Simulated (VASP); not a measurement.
A run of VASP 6.6.1:

The input INCAR:

```
ALGO = Normal ; DIPOL = 0.5 0.5 0.625
EDIFF = 1E-6 ; ENCUT = 400
GGA_COMPAT = False ; IDIPOL = 3
ISIF = 2 ; ISMEAR = 0
LASPH = True ; LCHARG = False
LDIPOL = True ; LREAL = False
LWAVE = False ; NBANDS = 20
NELM = 120 ; NELMDL = -8
PREC = Accurate ; SIGMA = 0.04
```

Contents of KPOINTS:

```
k-points
0
Gamma
  12 12 1
```

POSCAR

```
MoSeS
1.0
    3.1534345864      0.0000000000      0.0000000000
   -1.5767172932      2.7309544610      0.0000000000
    0.0000000000      0.0000000000     24.3400000000
S Mo Se
1 1 1
Direct
    0.0000000000      0.0000000000      0.5594015431
    0.3333333333      0.6666666667      0.6222146985
    0.0000000000      0.0000000000      0.6921265110
```

Potentials or basis: VASP PAW LDA potentials, release 64 (S, Mo_sv, Se).

Run with:

```console
$ cat potpaw_LDA.64/S/POTCAR potpaw_LDA.64/Mo_sv/POTCAR potpaw_LDA.64/Se/POTCAR > POTCAR
$ mpirun -np 1 vasp_std > vasp.out
```

Hardware: 1 thread of Intel Xeon 8259CL (shared host).

Task: How long does it take, and how much memory?

Result: It took 2.9 min on 1 thread of Intel Xeon 8259CL, on a shared host, peak memory 0.25 GiB. Counts: scf iterations 27, k points 19.
